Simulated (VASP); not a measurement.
# AlFe (Pm-3m) in VASP: single point with r2SCAN

Aim: the single point of AlFe with r2SCAN.

All numbers are computed with VASP 6.6.1; they aren't measurements. Logs are shortened: lines on timing, memory, paths and dates and some standing lists are left out, and cuts for length are marked.

## 1. The cell of the first run

The structure is cubic, space group Pm-3m (No. 221). Conventional cell: a = 2.850 Å, b = 2.850 Å, c = 2.850 Å, α = 90.00°, β = 90.00°, γ = 90.00°. Al (site symmetry m-3m) has 8 Fe at 2.47 Å and 6 Al at 2.85 Å within 3.3 Å. Fe (site symmetry m-3m) has 8 Al at 2.47 Å and 6 Fe at 2.85 Å within 3.3 Å.

## 2. Single point, r2SCAN, collinear spin, ferromagnetic start

The input, POSCAR:

```
AlFe
1.0
    2.8503632123      0.0000000000      0.0000000000
    0.0000000000      2.8503632123      0.0000000000
    0.0000000000      0.0000000000      2.8503632123
Al Fe
1 1
Direct
    0.0000000000      0.0000000000      0.0000000000
    0.5000000000      0.5000000000      0.5000000000
```

The input, INCAR.step1:

```
SYSTEM = AlFe
  PREC = Accurate
  ENCUT = 520
  ISMEAR = 0
  SIGMA = 0.1
  LREAL = .False.
  LASPH = .True.
  NELM = 150
  ISPIN = 2
  MAGMOM = 0 0.83
  LMAXMIX = 4
  NBANDS = 16
  GGA = PE
  ALGO = Normal
  EDIFF = 1E-4
  LWAVE = .True.
  LCHARG = .False.
```

The input, INCAR.step2:

```
SYSTEM = AlFe
  PREC = Accurate
  ENCUT = 520
  EDIFF = 1E-6
  ISMEAR = 0
  SIGMA = 0.1
  LREAL = .False.
  LASPH = .True.
  NELM = 150
  ALGO = Normal
  ISIF = 2
  LWAVE = .False.
  LCHARG = .True.
  ISPIN = 2
  MAGMOM = 0 0.83
  LORBIT = 11
  LMAXMIX = 4
  METAGGA = R2SCAN
  LMIXTAU = .True.
  LELF = .True.
  LVHAR = .True.
  NBANDS = 16
  ISTART = 1
```

The input, KPOINTS:

```
Automatic mesh
0
Gamma
  20 20 20
  0 0 0
```

Potentials or basis: VASP PAW PBE potentials, release 64 (Al, Fe).

Run with:

```console
cat potpaw_PBE.64/Al/POTCAR potpaw_PBE.64/Fe/POTCAR > POTCAR
cp INCAR.step1 INCAR
mpirun -np 1 vasp_std > vasp.out
cp INCAR.step2 INCAR
mpirun -np 1 vasp_std > vasp.out
```

OUTCAR:

```text
SYSTEM = AlFe
   PREC = Accurate
   ENCUT = 520
   EDIFF = 1E-6
   ISMEAR = 0
   LREAL = .False.
   LASPH = .True.
   NELM = 150
   ISIF = 2
   ISPIN = 2
   LORBIT = 11
   METAGGA = R2SCAN
   ISTART = 1

 ion  position               nearest neighbor table
   1  0.000  0.000  0.000-   2 2.47   2 2.47   2 2.47   2 2.47   2 2.47   2 2.47   2 2.47   2 2.47

   2  0.500  0.500  0.500-   1 2.47   1 2.47   1 2.47   1 2.47   1 2.47   1 2.47   1 2.47   1 2.47

  LATTYP: Found a simple cubic cell.
 ALAT       =     2.8503632123

  Lattice vectors:

 A1 = (   2.8503632123,   0.0000000000,   0.0000000000)
 A2 = (   0.0000000000,   2.8503632123,   0.0000000000)
 A3 = (   0.0000000000,   0.0000000000,   2.8503632123)

Analysis of symmetry for initial positions (statically):
=====================================================================
 Subroutine PRICEL returns:
 Original cell was already a primitive cell.

 Routine SETGRP: Setting up the symmetry group for a
 simple cubic supercell.

 Subroutine GETGRP returns: Found 48 space group operations
 (whereof 48 operations were pure point group operations)
 out of a pool of 48 trial point group operations.

The static configuration has the point symmetry O_h .

Analysis of symmetry for dynamics (positions and initial velocities):
=====================================================================
 Subroutine PRICEL returns:
 Original cell was already a primitive cell.

 Routine SETGRP: Setting up the symmetry group for a
 simple cubic supercell.

 Subroutine GETGRP returns: Found 48 space group operations
 (whereof 48 operations were pure point group operations)
 out of a pool of 48 trial point group operations.

The dynamic configuration has the point symmetry O_h .

Analysis of structural, dynamic, and magnetic symmetry:
=====================================================================
 Subroutine PRICEL returns:
 Original cell was already a primitive cell.

 Routine SETGRP: Setting up the symmetry group for a
 simple cubic supercell.

 Subroutine GETGRP returns: Found 48 space group operations
 (whereof 48 operations were pure point group operations)
 out of a pool of 48 trial point group operations.

The overall configuration has the point symmetry O_h .

 Subroutine INISYM returns: Found 48 space group operations
 (whereof 48 operations are pure point group operations),
 and found     1 'primitive' translations

----------------------------------------------------------------------------------------

                                     Primitive cell

  volume of cell :      23.1580

  direct lattice vectors                    reciprocal lattice vectors
     2.850363212  0.000000000  0.000000000     0.350832482  0.000000000  0.000000000
     0.000000000  2.850363212  0.000000000     0.000000000  0.350832482  0.000000000
     0.000000000  0.000000000  2.850363212     0.000000000  0.000000000  0.350832482

  length of vectors
     2.850363212  2.850363212  2.850363212     0.350832482  0.350832482  0.350832482

  position of ions in fractional coordinates (direct lattice)
     0.000000000  0.000000000  0.000000000
     0.500000000  0.500000000  0.500000000

  ion indices of the primitive-cell ions
   primitive index   ion index
                 1           1
                 2           2

----------------------------------------------------------------------------------------

 KPOINTS: Automatic mesh

Automatic generation of k-mesh.
 Grid dimensions read from file:
 generate k-points for:   20   20   20

 Generating k-lattice:

  Cartesian coordinates                     Fractional coordinates (reciprocal lattice)
     0.017541624  0.000000000  0.000000000     0.050000000  0.000000000  0.000000000
     0.000000000  0.017541624  0.000000000     0.000000000  0.050000000  0.000000000
     0.000000000  0.000000000  0.017541624     0.000000000  0.000000000  0.050000000

  Length of vectors
     0.017541624  0.017541624  0.017541624

  Shift w.r.t. Gamma in fractional coordinates (k-lattice)
     0.000000000  0.000000000  0.000000000

 Subroutine IBZKPT returns following result:
 ===========================================

 Found    286 irreducible k-points:

 Following reciprocal coordinates:
            Coordinates               Weight
  0.000000  0.000000  0.000000      1.000000
  0.050000  0.000000  0.000000      6.000000
  0.100000  0.000000  0.000000      6.000000
  0.150000  0.000000  0.000000      6.000000
  0.200000  0.000000  0.000000      6.000000
  0.250000  0.000000  0.000000      6.000000
[... 16 lines left out ...]
  0.150000  0.100000  0.000000     24.000000
  0.200000  0.100000  0.000000     24.000000
 [... further k-points ...]
   k-points           NKPTS =    286   k-points in BZ     NKDIM =    286   number of bands    NBANDS=     16
   number of dos      NEDOS =    301   number of ions     NIONS =      2
   total plane-waves  NPLWV =  13824
   dimension x,y,z NGX =    24 NGY =   24 NGZ =   24
   dimension x,y,z NGXF=    48 NGYF=   48 NGZF=   48
   ions per type =               1   1
   NGX,Y,Z   is equivalent  to a cutoff of  14.00, 14.00, 14.00 a.u.
   NGXF,Y,Z  is equivalent  to a cutoff of  28.00, 28.00, 28.00 a.u.
 SYSTEM =  AlFe
   PREC   = accura    normal or accurate (medium, high low for compatibility)
   ISTART =      1    job   : 0-new  1-cont  2-samecut
   ICHARG =      0    charge: 1-file 2-atom 10-const
   ISPIN  =      2    spin polarized calculation?
   LNONCOLLINEAR =      F non collinear calculations
   LSORBIT =      F    spin-orbit coupling
   LASPH  =      T    aspherical Exc in radial PAW
   ENCUT  =  520.0 eV  38.22 Ry    6.18 a.u.   5.30  5.30  5.30*2*pi/ulx,y,z
   NELM   =    150;   NELMIN=  2; NELMDL=  0     # of ELM steps
   EDIFF  = 0.1E-05   stopping-criterion for ELM
   LREAL  =      F    real-space projection
   EDIFFG = 0.1E-04   stopping-criterion for IOM
   NSW    =      0    number of steps for IOM
   IBRION =     -1    ionic relax: 0-MD 1-quasi-New 2-CG
   NFREE  =      0    steps in history (QN), initial steepest desc. (CG)
   ISIF   =      2    stress and relaxation
   ISYM   =      2    0-nonsym 1-usesym 2-fastsym
   POTIM  = 0.5000    time-step for ionic-motion
   TEBEG  =    0.0;   TEEND  =   0.0 temperature during run
   PSTRESS=    0.0 pullay stress
   NELECT =      11.0000    total number of electrons
   NUPDOWN=      -1.0000    fix difference up-down
   EMIN   =  10.00;   EMAX   =-10.00  energy-range for DOS
   EFERMI =   0.00;   METHOD = LEGACY
   ISMEAR =     0;   SIGMA  =   0.10  broadening in eV -4-tet -1-fermi 0-gaus
   EFERMI_NEDOS =   21; number of points for ismear=-14 and -15
   IALGO  =     38    algorithm
   IMIX   =      4    mixing-type and parameters
     AMIX     =   0.40;   BMIX     =  1.00
     AMIX_MAG =   1.60;   BMIX_MAG =  1.00
  volume/ion in A,a.u.               =      11.58        78.14
  Fermi-wavevector in a.u.,A,eV,Ry     =   1.277337  2.413817 22.199130  1.631590
  Thomas-Fermi vector in A             =   2.409942
   LORBIT       =     11    0 simple, 1 ext, 2 COOP (PROOUT), +10 PAW based schemes
   METAGGA = R2SCAN    functional components
   LHFCALC =     F    Hartree Fock is set to
   AEXX    =    0.0000 exact exchange contribution
   IVDW    =     0    specifies the selected vdW correction
   LEPSILON=     F    determine dielectric tensor
   LRPA    =     F    only Hartree local field effects (RPA)
 spin polarized calculation
 Gauss-broadening in eV      SIGMA  =   0.10
  energy-cutoff  :      520.00
  volume of cell :       23.16
 maximum number of plane-waves:       647
 NGX is ok and might be reduce to    24

 number of electron      11.0000002 magnetization       0.7787841

 Free energy of the ion-electron system (eV)
  ---------------------------------------------------
  ext. energy  EPLUGINS =         0.00000000
  ---------------------------------------------------
  free energy    TOTEN  =       -21.37020492 eV

  energy without entropy =      -21.35992339  energy(sigma->0) =      -21.36506416

 E-fermi :   8.2568     XC(G=0): -13.2326

 val. band max:        8.2538604979   @ k =   0.5000   0.2000   0.2000
 cond. band min:       8.2568523717   @ k =   0.1500   0.1500   0.1500
 fundamental gap:      0.0029918738
 Fermi energy:         8.2567825827

 spin component 1

 k-point     1 :       0.0000    0.0000    0.0000
  band No.  band energies     occupation
      1      -2.9131      1.00000
      2       5.4501      1.00000
      3       5.4501      1.00000
      4       7.4174      1.00000
      5       7.4174      1.00000
      6       7.4174      1.00000
[... 8 lines left out ...]
     15      31.3585      0.00000
     16      33.2814      0.00000
[... 419 lines left out ...]
 k-point    24 :       0.2000    0.1000    0.0000
  band No.  band energies     occupation
      1      -1.9239      1.00000
      2       5.3175      1.00000
      3       5.6663      1.00000
      4       6.9236      1.00000
      5       7.0552      1.00000
      6       7.3611      1.00000
[... 8 lines left out ...]
     15      29.8288      0.00000
     16      29.8638      0.00000

 [... further k-points ...]

 spin component 2

 k-point     1 :       0.0000    0.0000    0.0000
  band No.  band energies     occupation
      1      -3.0374      1.00000
      2       5.9368      1.00000
      3       5.9368      1.00000
      4       8.7820      0.00000
      5       8.7820      0.00000
      6       8.7820      0.00000
[... 8 lines left out ...]
     15      31.4917      0.00000
     16      33.3031      0.00000
[... 419 lines left out ...]
 k-point    24 :       0.2000    0.1000    0.0000
  band No.  band energies     occupation
      1      -2.0440      1.00000
      2       5.6750      1.00000
      3       6.1724      1.00000
      4       8.1381      0.95342
      5       8.3335      0.13902
      6       8.7124      0.00000
[... 8 lines left out ...]
     15      29.9344      0.00000
     16      29.9667      0.00000

 [... further k-points ...]

------------------------ aborting loop because EDIFF is reached ----------------------------------------

  FORCE on cell =-STRESS in cart. coord.  units (eV):
  Direction    XX          YY          ZZ          XY          YZ          ZX
  --------------------------------------------------------------------------------------
  -------------------------------------------------------------------------------------
  Total       -0.0231179     -0.0231179     -0.0231179     -0.0000000     -0.0000000      0.0000000
  in kB       -1.5994034     -1.5994034     -1.5994034     -0.0000000     -0.0000000      0.0000000
  external PRESSURE =      -1.5994034 kB  Pullay stress =       0.0000000 kB

 VOLUME and BASIS-vectors are now :
 -----------------------------------------------------------------------------
  energy-cutoff  :      520.00
  volume of cell :       23.16
      direct lattice vectors                 reciprocal lattice vectors
     2.850363212  0.000000000  0.000000000     0.350832482  0.000000000  0.000000000
     0.000000000  2.850363212  0.000000000     0.000000000  0.350832482  0.000000000
     0.000000000  0.000000000  2.850363212     0.000000000  0.000000000  0.350832482

 POSITION                                       TOTAL-FORCE (eV/Angst)
 -----------------------------------------------------------------------------------
      0.00000      0.00000      0.00000         0.000000      0.000000      0.000000
      1.42518      1.42518      1.42518         0.000000      0.000000      0.000000
 -----------------------------------------------------------------------------------
    total drift:                                0.000000     -0.000000     -0.000000

  FREE ENERGIE OF THE ION-ELECTRON SYSTEM (eV)
  ---------------------------------------------------
  free  energy   TOTEN  =       -21.3702049198 eV

  energy  without entropy=      -21.3599233949  energy(sigma->0) =      -21.36506416

 total charge

# of ion       s       p       d       tot
------------------------------------------
    1        0.401   0.462   0.000   0.863
    2        0.450   0.552   6.478   7.480
--------------------------------------------------
tot          0.852   1.013   6.478   8.343

 magnetization (x)

# of ion       s       p       d       tot
------------------------------------------
    1       -0.012  -0.027   0.000  -0.039
    2        0.002   0.012   0.852   0.866
--------------------------------------------------
tot         -0.010  -0.015   0.852   0.827
```

Run time: 3.8 min. Hardware: 1 thread of Intel Xeon 6975P-C (Granite Rapids), shared host; peak memory 0.29 GiB.

What came out:

| Item | Value |
| --- | --- |
| Free energy | -21.3702 eV |
| Pressure | -0.2 GPa |
| Net moment | 0.78 μB per cell |
| Site moments | Al -0.04; Fe +0.87 μB |
| Valence electrons inside the program's atomic spheres | Al 0.86; Fe 7.48 |

Levels at points of the mesh, in eV from the Fermi level:
Spin up:
```
           k point  band 3  band 4  band 5  band 6  band 7  band 8  band 9  band 10
(0.00, 0.00, 0.00)   -2.81   -0.84   -0.84   -0.84    6.84    6.84    6.84     9.70
(0.50, 0.00, 0.00)   -2.11   -1.81   -1.81   -0.72    0.90    9.09   11.67    11.67
(0.50, 0.50, 0.00)   -2.40   -2.40   -1.59   -1.59    0.41    3.39    4.21    14.07
(0.50, 0.50, 0.50)   -4.17    0.45    0.45    2.95    2.95    2.95    5.23     6.09
```
Spin down:
```csv
k point,band 3,band 4,band 5,band 6,band 7,band 8
"(0.00, 0.00, 0.00)",-2.32,0.53,0.53,0.53,6.85,6.85
"(0.50, 0.00, 0.00)",-1.52,-0.63,-0.63,0.67,1.61,8.89
"(0.50, 0.50, 0.00)",-2.51,-2.43,-0.35,-0.35,1.18,3.89
"(0.50, 0.50, 0.50)",-3.55,1.23,1.23,3.00,3.00,3.00
```

Caveat: the PAW data sets were made with another functional, which shifts forces and pressure a little.
